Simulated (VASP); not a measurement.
# InGaN2 (P3m1) in VASP: further runs

InGaN2 is run at these levels: PBEsol; tasks: single point, relaxation of cell and atoms.

Everything below comes from runs of VASP 6.6.1. Logs are shortened: lines on timing, memory, paths and dates and some standing lists are left out, and cuts for length are marked.

## 1. The cell of the first run

It takes space group P3m1 (No. 156, trigonal). Conventional cell: a = 3.399 Å, b = 3.399 Å, c = 5.552 Å, α = 90.00°, β = 90.00°, γ = 120.00°. Within 2.8 Å of In (site symmetry 3m) lie 4 N at 2.13 to 2.20 Å. Ga (site symmetry 3m) has 4 N at 1.94 to 2.05 Å within 2.6 Å. N (site symmetry 3m) has 1 Ga at 1.94 Å and 3 In at 2.13 Å within 2.6 Å. N (site symmetry 3m) has 3 Ga at 2.05 Å and 1 In at 2.20 Å within 2.7 Å.

## 2. Single point, PBEsol

File INCAR:

```
SYSTEM = InGaN2
PREC = Accurate ; ENCUT = 600
EDIFF = 1E-6 ; ISMEAR = 0
SIGMA = 0.1 ; LREAL = .False.
LASPH = .True. ; NELM = 120
ALGO = Normal ; ISIF = 2
LWAVE = .False. ; LCHARG = .False.
GGA = PS ; NBANDS = 26
GGA_COMPAT = .False.
```

File KPOINTS:

```
regular mesh
0
Gamma
  6 6 4
  0 0 0
```

File POSCAR:

```
InGaN2
1.0
    3.3992882054      0.0000000000      0.0000000000
   -1.6996441027      2.9438699407      0.0000000000
    0.0000000000      0.0000000000      5.5516130000
In Ga N
1 1 2
Direct
    0.0000000000      0.0000000000      0.9984020000
    0.6666666700      0.3333333300      0.4953560000
    0.6666666700      0.3333333300      0.1456170000
    0.0000000000      0.0000000000      0.6022240000
```

Potentials or basis: VASP PAW PBE potentials, release 64 (In_d, Ga_d, N).

On the command line:

```console
cat potpaw_PBE.64/In_d/POTCAR potpaw_PBE.64/Ga_d/POTCAR potpaw_PBE.64/N/POTCAR > POTCAR
mpirun -np 1 vasp_std > vasp.out
```

OUTCAR:

```text
SYSTEM = InGaN2
   PREC = Accurate
   ENCUT = 600
   EDIFF = 1E-6
   ISMEAR = 0
   LREAL = .False.
   LASPH = .True.
   NELM = 120
   ISIF = 2
   GGA = PS

 ion  position               nearest neighbor table
   1  0.000  0.000  0.998-   3 2.13   3 2.13   3 2.13   4 2.20   2 3.39   2 3.39   2 3.39   2 3.41
                             2 3.41   2 3.41
   2  0.667  0.333  0.495-   3 1.94   4 2.05   4 2.05   4 2.05   1 3.39   1 3.39   1 3.39   1 3.41
                             1 3.41   1 3.41
   3  0.667  0.333  0.146-   2 1.94   1 2.13   1 2.13   1 2.13
   4  0.000  0.000  0.602-   2 2.05   2 2.05   2 2.05   1 2.20

  LATTYP: Found a hexagonal cell.
 ALAT       =     3.3992882054
 C/A-ratio  =     1.6331692591

  Lattice vectors:

 A1 = (   3.3992882054,   0.0000000000,   0.0000000000)
 A2 = (  -1.6996441027,   2.9438699407,   0.0000000000)
 A3 = (   0.0000000000,   0.0000000000,   5.5516130000)

Analysis of symmetry for initial positions (statically):
=====================================================================
 Subroutine PRICEL returns:
 Original cell was already a primitive cell.

 Routine SETGRP: Setting up the symmetry group for a
 hexagonal supercell.

 Subroutine GETGRP returns: Found  6 space group operations
 (whereof  6 operations were pure point group operations)
 out of a pool of 24 trial point group operations.

The static configuration has the point symmetry C_3v.

Analysis of symmetry for dynamics (positions and initial velocities):
=====================================================================
 Subroutine PRICEL returns:
 Original cell was already a primitive cell.

 Routine SETGRP: Setting up the symmetry group for a
 hexagonal supercell.

 Subroutine GETGRP returns: Found  6 space group operations
 (whereof  6 operations were pure point group operations)
 out of a pool of 24 trial point group operations.

The dynamic configuration has the point symmetry C_3v.

 Subroutine INISYM returns: Found  6 space group operations
 (whereof  6 operations are pure point group operations),
 and found     1 'primitive' translations

----------------------------------------------------------------------------------------

                                     Primitive cell

  volume of cell :      55.5553

  direct lattice vectors                    reciprocal lattice vectors
     3.399288205  0.000000000  0.000000000     0.294179234  0.169844460  0.000000000
[... 89 lines left out ...]
   EDIFF  = 0.1E-05   stopping-criterion for ELM
   LREAL  =      F    real-space projection
   EDIFFG = 0.1E-04   stopping-criterion for IOM
   NSW    =      0    number of steps for IOM
   IBRION =     -1    ionic relax: 0-MD 1-quasi-New 2-CG
   NFREE  =      0    steps in history (QN), initial steepest desc. (CG)
   ISIF   =      2    stress and relaxation
   ISYM   =      2    0-nonsym 1-usesym 2-fastsym
   POTIM  = 0.5000    time-step for ionic-motion
   TEBEG  =    0.0;   TEEND  =   0.0 temperature during run
   PSTRESS=    0.0 pullay stress
   NELECT =      36.0000    total number of electrons
   NUPDOWN=      -1.0000    fix difference up-down
   EMIN   =  10.00;   EMAX   =-10.00  energy-range for DOS
   EFERMI =   0.00;   METHOD = LEGACY
   ISMEAR =     0;   SIGMA  =   0.10  broadening in eV -4-tet -1-fermi 0-gaus
   EFERMI_NEDOS =   21; number of points for ismear=-14 and -15
   IALGO  =     38    algorithm
   IMIX   =      4    mixing-type and parameters
     AMIX     =   0.40;   BMIX     =  1.00
     AMIX_MAG =   1.60;   BMIX_MAG =  1.00
  volume/ion in A,a.u.               =      13.89        93.73
  Fermi-wavevector in a.u.,A,eV,Ry     =   1.416665  2.677108 27.306060  2.006939
  Thomas-Fermi vector in A             =   2.537976
   LORBIT       =      0    0 simple, 1 ext, 2 COOP (PROOUT), +10 PAW based schemes
   GGA     = PS    functional components
   LHFCALC =     F    Hartree Fock is set to
   AEXX    =    0.0000 exact exchange contribution
   IVDW    =     0    specifies the selected vdW correction
   LEPSILON=     F    determine dielectric tensor
   LRPA    =     F    only Hartree local field effects (RPA)
 non-spin polarized calculation
 Gauss-broadening in eV      SIGMA  =   0.10
  energy-cutoff  :      600.00
  volume of cell :       55.56
 maximum number of plane-waves:      1870
 NGX is ok and might be reduce to    28
   NGX = 13   NGY = 13   NGZ = 23

 number of electron      36.0000005 magnetization

 Free energy of the ion-electron system (eV)
  ---------------------------------------------------
  ext. energy  EPLUGINS =         0.00000000
  ---------------------------------------------------
  free energy    TOTEN  =       -24.36954363 eV

  energy without entropy =      -24.36903741  energy(sigma->0) =      -24.36929052

 E-fermi :   5.7394     XC(G=0): -11.2051

 val. band max:        5.6356446872   @ k =   0.0000   0.0000   0.0000
 cond. band min:       5.8138281432   @ k =   0.0000   0.0000   0.0000
 fundamental gap:      0.1781834561
 Fermi energy:         5.7394430014

 k-point     1 :       0.0000    0.0000    0.0000
  band No.  band energies     occupation
      1      -9.4485      2.00000
      2      -9.1706      2.00000
      3      -7.9717      2.00000
      4      -7.9717      2.00000
      5      -7.9048      2.00000
      6      -7.8275      2.00000
[... 685 lines left out ...]
     25      17.1707      0.00000
     26      17.5540      0.00000

------------------------ aborting loop because EDIFF is reached ----------------------------------------

  FORCE on cell =-STRESS in cart. coord.  units (eV):
  Direction    XX          YY          ZZ          XY          YZ          ZX
  --------------------------------------------------------------------------------------
  -------------------------------------------------------------------------------------
  Total       -1.8530542     -1.8530542     -1.7609071     -0.0000000      0.0000000      0.0000000
  in kB      -53.4407949    -53.4407949    -50.7833380     -0.0000000      0.0000000      0.0000000
  external PRESSURE =     -52.5549760 kB  Pullay stress =       0.0000000 kB

 VOLUME and BASIS-vectors are now :
 -----------------------------------------------------------------------------
  energy-cutoff  :      600.00
  volume of cell :       55.56
      direct lattice vectors                 reciprocal lattice vectors
     3.399288205  0.000000000  0.000000000     0.294179234  0.169844460  0.000000000
    -1.699644103  2.943869941  0.000000000     0.000000000  0.339688920  0.000000000
     0.000000000  0.000000000  5.551613000     0.000000000  0.000000000  0.180127830

 POSITION                                       TOTAL-FORCE (eV/Angst)
 -----------------------------------------------------------------------------------
      0.00000      0.00000      5.54274        -0.000000      0.000000      0.008315
      1.69964      0.98129      2.75002         0.000000     -0.000000     -0.009552
      1.69964      0.98129      0.80841         0.000000     -0.000000     -0.037443
      0.00000      0.00000      3.34331        -0.000000     -0.000000      0.038680
 -----------------------------------------------------------------------------------
    total drift:                               -0.000016      0.000009     -0.000406

  FREE ENERGIE OF THE ION-ELECTRON SYSTEM (eV)
  ---------------------------------------------------
  free  energy   TOTEN  =       -24.3695436343 eV

  energy  without entropy=      -24.3690374058  energy(sigma->0) =      -24.36929052
```

Run time: 35 s. Hardware: 1 thread of Intel Xeon 8259CL, shared host; peak memory 0.21 GiB.

What came out:

| Item | Value |
| --- | --- |
| Free energy | -24.3695 eV |
| Pressure | -5.3 GPa |
| Largest force | 0.039 eV/Å |
| Band gap on the k mesh | 0.18 eV |

Forces on the atoms (eV/Å):
```
In   0.000  0.000  0.008
Ga   0.000  0.000 -0.010
N    0.000  0.000 -0.037
N    0.000  0.000  0.039
```

Caveat: the cell stands under tension; semilocal functionals underestimate gaps, and a narrow one can read as zero; the PAW data sets were made with another functional, which shifts forces and pressure a little; spin-orbit coupling is left out, which moves the levels of the heavy elements.

## 3. Single point, PBEsol

This run uses another cell than the first one, of 13.39 Å³/atom.

File INCAR:

```
SYSTEM = InGaN2
  ALGO = Normal
  EDIFF = 1E-6
  ENCUT = 600
  GGA = PS
  GGA_COMPAT = .FALSE.
  ISIF = 2
  ISMEAR = 0
  LASPH = .TRUE.
  LCHARG = .FALSE.
  LREAL = .FALSE.
  LWAVE = .FALSE.
  NBANDS = 26
  NELM = 120
  PREC = Accurate
  SIGMA = 0.01
```

File KPOINTS:

```
k-points
0
G
  12 12 6
  0 0 0
```

File POSCAR:

```
InGaN2
1.0
    3.3535558108      0.0000000000      0.0000000000
   -1.6767779054      2.9042645252      0.0000000000
    0.0000000000      0.0000000000      5.4997131245
In Ga N
1 1 2
Direct
    0.0000000000      0.0000000000      0.9971100055
    0.6666666667      0.3333333333      0.4959163612
    0.6666666667      0.3333333333      0.1460088817
    0.0000000000      0.0000000000      0.6025637517
```

Potentials or basis: VASP PAW PBE potentials, release 64 (In_d, Ga_d, N).

On the command line:

```console
cat potpaw_PBE.64/In_d/POTCAR potpaw_PBE.64/Ga_d/POTCAR potpaw_PBE.64/N/POTCAR > POTCAR
mpirun -np 1 vasp_std > vasp.out
```

OUTCAR:

```text
SYSTEM = InGaN2
   EDIFF = 1E-6
   ENCUT = 600
   GGA = PS
   ISIF = 2
   ISMEAR = 0
   LASPH = .TRUE.
   LREAL = .FALSE.
   NELM = 120
   PREC = Accurate

 ion  position               nearest neighbor table
   1  0.000  0.000  0.997-   3 2.10   3 2.10   3 2.10   4 2.17   2 3.36   2 3.36   2 3.36   2 3.37
                             2 3.37   2 3.37
   2  0.667  0.333  0.496-   3 1.92   4 2.02   4 2.02   4 2.02   1 3.36   1 3.36   1 3.36   1 3.37
                             1 3.37   1 3.37
[... 901 lines left out ...]
  --------------------------------------------------------------------------------------
  -------------------------------------------------------------------------------------
  Total       -0.0106338     -0.0106338     -0.0403149      0.0000000      0.0000000      0.0000000
  in kB       -0.3180646     -0.3180646     -1.2058523      0.0000000      0.0000000      0.0000000
  external PRESSURE =      -0.6139938 kB  Pullay stress =       0.0000000 kB

 VOLUME and BASIS-vectors are now :
 -----------------------------------------------------------------------------
  energy-cutoff  :      600.00
  volume of cell :       53.57
      direct lattice vectors                 reciprocal lattice vectors
     3.353555811  0.000000000  0.000000000     0.298190952  0.172160626  0.000000000
    -1.676777905  2.904264525  0.000000000     0.000000000  0.344321253  0.000000000
     0.000000000  0.000000000  5.499713125     0.000000000  0.000000000  0.181827666

 POSITION                                       TOTAL-FORCE (eV/Angst)
 -----------------------------------------------------------------------------------
      0.00000      0.00000      5.48382         0.000000     -0.000000      0.005447
      1.67678      0.96809      2.72740        -0.000000     -0.000000     -0.027078
      1.67678      0.96809      0.80301         0.000000     -0.000000      0.030832
      0.00000      0.00000      3.31393         0.000000      0.000000     -0.009201
 -----------------------------------------------------------------------------------
    total drift:                                0.000001     -0.000001     -0.000090

  FREE ENERGIE OF THE ION-ELECTRON SYSTEM (eV)
  ---------------------------------------------------
  free  energy   TOTEN  =       -24.4083029951 eV

  energy  without entropy=      -24.4083029951  energy(sigma->0) =      -24.40830300
```

OSZICAR:

```text
N       E                     dE             d eps       ncg     rms          rms(c)
DAV:   1     0.340239987315E+03    0.34024E+03   -0.18778E+04  5392   0.242E+03
DAV:   2     0.193621551857E+02   -0.32088E+03   -0.30489E+03  5584   0.512E+02
DAV:   3    -0.261623439604E+02   -0.45524E+02   -0.44508E+02  6056   0.171E+02
DAV:   4    -0.282568369508E+02   -0.20945E+01   -0.20797E+01  6560   0.378E+01
DAV:   5    -0.283230112423E+02   -0.66174E-01   -0.66103E-01  7152   0.650E+00    0.125E+01
DAV:   6    -0.244024308348E+02    0.39206E+01   -0.10704E+01  8996   0.509E+01    0.654E+00
DAV:   7    -0.244576731737E+02   -0.55242E-01   -0.14065E+00  5534   0.935E+00    0.291E+00
DAV:   8    -0.244194587383E+02    0.38214E-01   -0.10841E-01  8060   0.370E+00    0.111E+00
DAV:   9    -0.244081319806E+02    0.11327E-01   -0.18520E-02  8372   0.224E+00    0.210E-01
DAV:  10    -0.244081607924E+02   -0.28812E-04   -0.20486E-03  6188   0.408E-01    0.137E-01
DAV:  11    -0.244083391699E+02   -0.17838E-03   -0.79199E-04  8232   0.278E-01    0.577E-02
DAV:  12    -0.244082996614E+02    0.39508E-04   -0.16938E-04  8384   0.179E-01    0.182E-02
DAV:  13    -0.244083030491E+02   -0.33877E-05   -0.32331E-05  5542   0.416E-02    0.721E-03
DAV:  14    -0.244083029951E+02    0.54019E-07   -0.15530E-06  4184   0.128E-02
   1 F= -.24408303E+02 E0= -.24408303E+02  d E =-.104687E-38
```

stdout:

```text
POSCAR found type information on POSCAR InGaN
 POSCAR found :  3 types and       4 ions
 scaLAPACK will be used
 -----------------------------------------------------------------------------
|                                                                             |
|                                                                             |
|     You enforced a specific xc type in the INCAR file but a different       |
|     I HOPE YOU KNOW WHAT YOU ARE DOING!                                     |
|                                                                             |
 -----------------------------------------------------------------------------

 LDA part: xc-table for (Slater+PW92), standard interpolation
 POSCAR, INCAR and KPOINTS ok, starting setup
 FFT: planning ... GRIDC
 FFT: planning ... GRID_SOFT
 FFT: planning ... GRID
 WAVECAR not read
 entering main loop
```

Wall time 2.5 min (1 thread of Intel Xeon 8259CL, shared host); peak memory 0.31 GiB.

Results:

| Quantity | Value |
| --- | --- |
| Free energy | -24.4083 eV |
| Pressure | -0.1 GPa |
| Largest force | 0.031 eV/Å |
| Band gap on the k mesh | 0.30 eV |

Forces on the atoms (eV/Å):
```
In   0.000  0.000  0.005
Ga   0.000  0.000 -0.027
N    0.000  0.000  0.031
N    0.000  0.000 -0.009
```

Stress tensor (GPa, compression positive):
```
-0.03  0.00  0.00
 0.00 -0.03  0.00
 0.00  0.00 -0.12
```

Levels at points of the mesh, in eV from the valence-band top:
```
           k point  band 15  band 16  band 17  band 18  band 19  band 20  band 21  band 22
(0.00, 0.00, 0.00)    -1.25    -0.34     0.00     0.00     0.30     3.27     7.42     9.00
(0.50, 0.00, 0.00)    -3.98    -2.73    -2.20    -0.92     3.94     4.86     5.01     7.48
(0.00, 0.00, 0.50)    -1.01    -1.01    -0.26    -0.26     2.54     3.18     6.48     8.49
(0.50, 0.00, 0.50)    -2.25    -2.21    -1.68    -1.52     3.23     3.72     6.27     7.86
```

Caveat: semilocal functionals underestimate gaps, and a narrow one can read as zero; the PAW data sets were made with another functional, which shifts forces and pressure a little; spin-orbit coupling is left out, which moves the levels of the heavy elements.

(Part 1 of 2 ends here.)
